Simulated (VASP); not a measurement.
MoS2: single point with PBEsol

MoS2:

```xyz
6
Lattice="3.1257 0.0000 0.0000 -1.5628 2.7069 0.0000 0.0000 0.0000 12.5175" Properties=species:S:1:pos:R:3 pbc="T T T"
Mo    0.0000    1.8046    3.1294
Mo    1.5628    0.9023    9.3881
S     0.0000    1.8046    7.8238
S     1.5628    0.9023    1.5651
S     0.0000    1.8046   10.9524
S     1.5628    0.9023    4.6937
```

| Quantity | Value |
| --- | --- |
| Program | VASP 6.6.1 |
| Task | single point |
| Functional | PBEsol |
| Potentials or basis | VASP PAW PBE potentials, release 64 (Mo_sv, S) |
| Cutoff | 500 eV |
| k mesh | 8 × 8 × 2 |
| Occupations | gaussian, width 0.01 eV |
| Spin | no spin polarisation |
| Dipole correction | no |
| Further INCAR settings | ALGO = Normal; EDIFF = 1e-06; NBANDS = 35 |

The pressure is 1.0 GPa and the band gap on the k mesh is 1.08 eV (least direct gap 2.08 eV).

Stress tensor (GPa, compression positive):
```
1.45 0.00 0.00
0.00 1.45 0.00
0.00 0.00 0.12
```

Levels at points of the mesh, in eV from the valence-band top:
| k point | band 24 | band 25 | band 26 | band 27 | band 28 | band 29 |
| --- | --- | --- | --- | --- | --- | --- |
| (0.00, 0.00, 0.00) | -1.29 | -1.18 | 0.00 | 2.35 | 2.35 | 2.37 |
| (0.50, 0.00, 0.00) | -1.34 | -1.31 | -1.23 | 1.89 | 1.92 | 2.24 |
| (0.00, 0.00, 0.50) | -1.99 | -0.30 | -0.30 | 2.36 | 2.36 | 2.36 |
| (0.50, 0.00, 0.50) | -1.42 | -1.26 | -1.26 | 1.90 | 1.90 | 2.40 |

It took 63 s on 1 thread of Intel Xeon 8481C, with other jobs on the host, peak memory 0.24 GiB.

Caveat: the PAW data sets were made with another functional, which shifts forces and pressure a little; this functional lacks dispersion, which binds layers or chains, so the pressure and a relaxed spacing across them are unreliable. A k mesh can miss the band edges.
